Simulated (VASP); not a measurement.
# Li3ZrN2 (P6/mmm) in VASP: relaxation of cell and atoms with PBE

Aim: the relaxation of cell and atoms of Li3ZrN2 with PBE.

Program: VASP 6.6.1. These are calculated values, not measurements. Logs are shortened: lines on timing, memory, paths and dates and some standing lists are left out, and cuts for length are marked.

**1. The cell of the first run**

Symmetry: P6/mmm, No. 191, hexagonal system. The conventional cell has a = 4.667 Å, b = 4.667 Å, c = 3.877 Å, α = 90.00°, β = 90.00°, γ = 120.00°. Li (site symmetry mmm) has 2 N at 1.35 Å within 1.8 Å. Within 3.1 Å of Zr (site symmetry 6/mmm) lie 6 Li at 2.33 Å and 6 N at 2.69 Å. N (site symmetry -6m2) has 3 Li at 1.35 Å within 1.8 Å.

The cell was generated, and may not be a known phase.

**2. Relaxation of cell and atoms, PBE**

File INCAR:

```
  ALGO = Normal
  EDIFF = 1E-7
  EDIFFG = -0.08
  ENCUT = 750
  GGA = PE
  GGA_COMPAT = F
  IBRION = 2
  ISIF = 3
  ISMEAR = 0
  LASPH = T
  LCHARG = F
  LREAL = F
  LWAVE = F
  NELM = 120
  NELMIN = 4
  NSW = 36
  PREC = Accurate
  SIGMA = 0.15
```

File KPOINTS:

```
k-points
0
Gamma
  3 3 3
```

File POSCAR:

```
Li3ZrN2
1.0
    4.6670810200      0.0000000000      0.0000000000
   -2.3335405100      4.0418107200      0.0000000000
    0.0000000000      0.0000000000      3.8770861300
Li Zr N
3 1 2
Direct
    0.5000000000      0.0000000000      0.0000000000
    0.0000000000      0.5000000000      0.0000000000
    0.5000000000      0.5000000000      0.0000000000
    0.0000000000      0.0000000000      0.0000000000
    0.3333333300      0.6666666700      0.0000000000
    0.6666666700      0.3333333300      0.0000000000
```

Potentials or basis: VASP PAW PBE potentials, release 64 (Li_sv, Zr_sv, N).

Run with:

```bash
$ cat potpaw_PBE.64/Li_sv/POTCAR potpaw_PBE.64/Zr_sv/POTCAR potpaw_PBE.64/N/POTCAR > POTCAR
$ mpirun -np 1 vasp_std > vasp.out
```

OUTCAR:

```text
EDIFF = 1E-7
   EDIFFG = -0.08
   ENCUT = 750
   GGA = PE
   IBRION = 2
   ISIF = 3
   ISMEAR = 0
   LASPH = T
   LREAL = F
   NELM = 120
   NELMIN = 4
   NSW = 36
   PREC = Accurate

 ion  position               nearest neighbor table
   1  0.500  0.000  0.000-   5 1.35   6 1.35   2 2.33   3 2.33   3 2.33   2 2.33   4 2.33   4 2.33

   2  0.000  0.500  0.000-   5 1.35   6 1.35   1 2.33   4 2.33   4 2.33   1 2.33   3 2.33   3 2.33

   3  0.500  0.500  0.000-   5 1.35   6 1.35   1 2.33   4 2.33   1 2.33   4 2.33   2 2.33   2 2.33

   4  0.000  0.000  0.000-   2 2.33   3 2.33   2 2.33   3 2.33   1 2.33   1 2.33   6 2.69   5 2.69
                             5 2.69   6 2.69   5 2.69   6 2.69
   5  0.333  0.667  0.000-   1 1.35   2 1.35   3 1.35   4 2.69   4 2.69   4 2.69
   6  0.667  0.333  0.000-   1 1.35   2 1.35   3 1.35   4 2.69   4 2.69   4 2.69

  LATTYP: Found a hexagonal cell.
 ALAT       =     4.6670810200
 C/A-ratio  =     0.8307304102

  Lattice vectors:

 A1 = (   4.6670810200,   0.0000000000,   0.0000000000)
 A2 = (  -2.3335405100,   4.0418107200,   0.0000000000)
 A3 = (   0.0000000000,   0.0000000000,   3.8770861300)

Analysis of symmetry for initial positions (statically):
=====================================================================
 Subroutine PRICEL returns:
 Original cell was already a primitive cell.

 Routine SETGRP: Setting up the symmetry group for a
 hexagonal supercell.

 Subroutine GETGRP returns: Found 24 space group operations
 (whereof 24 operations were pure point group operations)
 out of a pool of 24 trial point group operations.

The static configuration has the point symmetry D_6h.

Analysis of symmetry for dynamics (positions and initial velocities):
=====================================================================
 Subroutine PRICEL returns:
 Original cell was already a primitive cell.

 Routine SETGRP: Setting up the symmetry group for a
 hexagonal supercell.

 Subroutine GETGRP returns: Found 24 space group operations
 (whereof 24 operations were pure point group operations)
 out of a pool of 24 trial point group operations.

The dynamic configuration has the point symmetry D_6h.

 Subroutine INISYM returns: Found 24 space group operations
 (whereof 24 operations are pure point group operations),
 and found     1 'primitive' translations

----------------------------------------------------------------------------------------

                                     Primitive cell

  volume of cell :      73.1353

  direct lattice vectors                    reciprocal lattice vectors
     4.667081020  0.000000000  0.000000000     0.214266690  0.123706931  0.000000000
    -2.333540510  4.041810720  0.000000000     0.000000000  0.247413862  0.000000000
     0.000000000  0.000000000  3.877086130     0.000000000  0.000000000  0.257925660

  length of vectors
     4.667081020  4.667081016  3.877086130     0.247413862  0.247413862  0.257925660

  position of ions in fractional coordinates (direct lattice)
     0.500000000  0.000000000  0.000000000
     0.000000000  0.500000000  0.000000000
     0.500000000  0.500000000  0.000000000
     0.000000000  0.000000000  0.000000000
     0.333333330  0.666666670  0.000000000
     0.666666670  0.333333330  0.000000000

  ion indices of the primitive-cell ions
   primitive index   ion index
                 1           1
                 2           2
                 3           3
                 4           4
                 5           5
                 6           6

----------------------------------------------------------------------------------------

 KPOINTS: k-points

Automatic generation of k-mesh.
 Grid dimensions read from file:
 generate k-points for:    3    3    3

 Generating k-lattice:

  Cartesian coordinates                     Fractional coordinates (reciprocal lattice)
     0.071422230  0.041235644  0.000000000     0.333333333  0.000000000  0.000000000
     0.000000000  0.082471287  0.000000000     0.000000000  0.333333333  0.000000000
     0.000000000  0.000000000  0.085975220     0.000000000  0.000000000  0.333333333

  Length of vectors
     0.082471287  0.082471287  0.085975220

  Shift w.r.t. Gamma in fractional coordinates (k-lattice)
     0.000000000  0.000000000  0.000000000

 Subroutine IBZKPT returns following result:
 ===========================================

 Found      6 irreducible k-points:

 Following reciprocal coordinates:
            Coordinates               Weight
  0.000000  0.000000  0.000000      1.000000
  0.333333  0.000000  0.000000      6.000000
  0.333333  0.333333  0.000000      2.000000
  0.000000  0.000000  0.333333      2.000000
  0.333333  0.000000  0.333333     12.000000
  0.333333  0.333333  0.333333      4.000000
   k-points           NKPTS =      6   k-points in BZ     NKDIM =      6   number of bands    NBANDS=     19
   number of dos      NEDOS =    301   number of ions     NIONS =      6
   total plane-waves  NPLWV =  63504
   dimension x,y,z NGX =    42 NGY =   42 NGZ =   36
   dimension x,y,z NGXF=    84 NGYF=   84 NGZF=   72
   ions per type =               3   1   2
   NGX,Y,Z   is equivalent  to a cutoff of  14.96, 14.96, 15.44 a.u.
   NGXF,Y,Z  is equivalent  to a cutoff of  29.92, 29.92, 30.87 a.u.
 SYSTEM =  unknown system
   PREC   = accura    normal or accurate (medium, high low for compatibility)
   ISTART =      0    job   : 0-new  1-cont  2-samecut
   ICHARG =      2    charge: 1-file 2-atom 10-const
   ISPIN  =      1    spin polarized calculation?
   LNONCOLLINEAR =      F non collinear calculations
   LSORBIT =      F    spin-orbit coupling
   LASPH  =      T    aspherical Exc in radial PAW
   ENCUT  =  750.0 eV  55.12 Ry    7.42 a.u.  10.42 10.42  8.66*2*pi/ulx,y,z
   NELM   =    120;   NELMIN=  4; NELMDL= -5     # of ELM steps
   EDIFF  = 0.1E-06   stopping-criterion for ELM
   LREAL  =      F    real-space projection
   EDIFFG = -.8E-01   stopping-criterion for IOM
   NSW    =     36    number of steps for IOM
   IBRION =      2    ionic relax: 0-MD 1-quasi-New 2-CG
   NFREE  =      1    steps in history (QN), initial steepest desc. (CG)
   ISIF   =      3    stress and relaxation
   ISYM   =      2    0-nonsym 1-usesym 2-fastsym
   POTIM  = 0.5000    time-step for ionic-motion
   TEBEG  =    0.0;   TEEND  =   0.0 temperature during run
   PSTRESS=    0.0 pullay stress
   NELECT =      31.0000    total number of electrons
   NUPDOWN=      -1.0000    fix difference up-down
   EMIN   =  10.00;   EMAX   =-10.00  energy-range for DOS
   EFERMI =   0.00;   METHOD = LEGACY
   ISMEAR =     0;   SIGMA  =   0.15  broadening in eV -4-tet -1-fermi 0-gaus
   EFERMI_NEDOS =   21; number of points for ismear=-14 and -15
   IALGO  =     38    algorithm
   IMIX   =      4    mixing-type and parameters
     AMIX     =   0.40;   BMIX     =  1.00
     AMIX_MAG =   1.60;   BMIX_MAG =  1.00
  volume/ion in A,a.u.               =      12.19        82.26
  Fermi-wavevector in a.u.,A,eV,Ry     =   1.229758  2.323906 20.576170  1.512306
  Thomas-Fermi vector in A             =   2.364633
   LORBIT       =      0    0 simple, 1 ext, 2 COOP (PROOUT), +10 PAW based schemes
   GGA     = PE    functional components
   LHFCALC =     F    Hartree Fock is set to
   AEXX    =    0.0000 exact exchange contribution
   IVDW    =     0    specifies the selected vdW correction
   LEPSILON=     F    determine dielectric tensor
   LRPA    =     F    only Hartree local field effects (RPA)
 conjugate gradient relaxation of ions
 non-spin polarized calculation
 Gauss-broadening in eV      SIGMA  =   0.15
  energy-cutoff  :      750.00
  volume of cell :       73.14
 maximum number of plane-waves:      3437
 NGX is ok and might be reduce to    42

--------------------------------------- Ionic step        1  -------------------------------------------

 number of electron      30.9999995 magnetization

 Free energy of the ion-electron system (eV)
  ---------------------------------------------------
  ext. energy  EPLUGINS =         0.00000000
  ---------------------------------------------------
  free energy    TOTEN  =       -15.42028745 eV

  energy without entropy =      -15.38345125  energy(sigma->0) =      -15.40186935

------------------------ aborting loop because EDIFF is reached ----------------------------------------

  FORCE on cell =-STRESS in cart. coord.  units (eV):
  Direction    XX          YY          ZZ          XY          YZ          ZX
  --------------------------------------------------------------------------------------
  -------------------------------------------------------------------------------------
  Total       45.0510248     45.0510247     -2.0406904      0.0000000     -0.0000000      0.0000000
  in kB      986.9348771    986.9348747    -44.7054996      0.0000000     -0.0000000      0.0000000
  external PRESSURE =     643.0547507 kB  Pullay stress =       0.0000000 kB
[... 101 lines left out ...]
  FREE ENERGIE OF THE ION-ELECTRON SYSTEM (eV)
  ---------------------------------------------------
  free  energy   TOTEN  =       -23.9220293334 eV

  energy  without entropy=      -23.8465039897  energy(sigma->0) =      -23.88426666

 E-fermi :   1.8179     XC(G=0):  -8.3308

 val. band max:        1.7660309546   @ k =   0.0000   0.0000   0.0000
 cond. band min:       1.8873142543   @ k =   0.3333   0.3333   0.0000
 fundamental gap:      0.1212832997
 Fermi energy:         1.8178667951

 k-point     1 :       0.0000    0.0000    0.0000
  band No.  band energies     occupation
      1     -48.6257      2.00000
      2     -41.8558      2.00000
      3     -41.8288      2.00000
      4     -41.8288      2.00000
      5     -26.6765      2.00000
      6     -26.6765      2.00000
[... 109 lines left out ...]
      6     -26.6578      2.00000
[... 11 lines left out ...]
     18       2.2354      0.00008
     19       2.4535      0.00000

 E-fermi :   8.2955     XC(G=0): -11.3088

 val. band max:        8.2815114804   @ k =   0.3333   0.0000   0.3333
 cond. band min:       8.3589746167   @ k =   0.0000   0.0000   0.3333
 fundamental gap:      0.0774631363
 Fermi energy:         8.2954897600

 k-point     1 :       0.0000    0.0000    0.0000
  band No.  band energies     occupation
      1     -46.3481      2.00000
      2     -39.4352      2.00000
      3     -39.4009      2.00000
      4     -39.4009      2.00000
      5     -21.3174      2.00000
      6     -21.3174      2.00000
[... 109 lines left out ...]
      6     -15.7612      2.00000
[... 11 lines left out ...]
     18      11.5133      0.00000
     19      11.7911      0.00000

[... ionic steps 4 to 13 ...]

--------------------------------------- Ionic step       14  -------------------------------------------

 number of electron      31.0000041 magnetization

------------------------ aborting loop because EDIFF is reached ----------------------------------------
[... 75 lines left out ...]
--------------------------------------- Ionic step       16  -------------------------------------------

 number of electron      31.0000032 magnetization

 Free energy of the ion-electron system (eV)
  ---------------------------------------------------
  ext. energy  EPLUGINS =         0.00000000
  ---------------------------------------------------
  free energy    TOTEN  =       -26.03200836 eV

  energy without entropy =      -25.93269675  energy(sigma->0) =      -25.98235256

 E-fermi :   3.0160     XC(G=0):  -9.3159

 val. band max:        2.9910230567   @ k =   0.3333   0.3333   0.3333
 cond. band min:       3.0313662489   @ k =   0.3333   0.0000   0.3333
 fundamental gap:      0.0403431922
 Fermi energy:         3.0159921451

 k-point     1 :       0.0000    0.0000    0.0000
  band No.  band energies     occupation
      1     -46.1979      2.00000
      2     -40.6620      2.00000
      3     -40.6411      2.00000
      4     -40.6411      2.00000
      5     -24.3465      2.00000
      6     -24.3465      2.00000
[... 154 lines left out ...]
  FREE ENERGIE OF THE ION-ELECTRON SYSTEM (eV)
  ---------------------------------------------------
  free  energy   TOTEN  =       -26.0320083572 eV

  energy  without entropy=      -25.9326967531  energy(sigma->0) =      -25.98235256

 reached required accuracy - stopping structural energy minimisation
```

Run time: 8.7 min. Hardware: 1 thread of Intel Xeon 8481C, shared host; peak memory 0.26 GiB.

Results:

```
Free energy                           : -26.0320 eV
Relaxed volume                        : 13.75 Å³/atom
Relaxed cell                          : a = 6.078 Å, b = 6.078 Å, c = 2.578 Å, α = 90.00°, β = 90.00°, γ = 120.00°
Space group after relaxing (to 0.1 Å) : P6/mmm (No. 191)
Pressure after relaxing               : 0.8 GPa
Band gap on the k mesh                : zero (an odd number of electrons rules out a gap without spin polarisation)
```

Final structure:
```
CELL_PARAMETERS angstrom
6.07774 0.00000 0.00000
-3.03887 5.26347 0.00000
0.00000 0.00000 2.57848
ATOMIC_POSITIONS crystal
Li 0.50000 0.00000 0.00000
Li 0.00000 0.50000 0.00000
Li 0.50000 0.50000 0.00000
Zr 0.00000 0.00000 0.00000
N 0.33333 0.66667 0.00000
N 0.66667 0.33333 0.00000
```

Caveat: the k points lie up to 0.81 Å⁻¹ apart in the final cell, too coarse for converged energies and pressures of a metal; a cell axis changed by over 15 % at a fixed basis, so the end point is rough.

The gap in the log of VASP goes by the Fermi energy; the results here count the filled bands.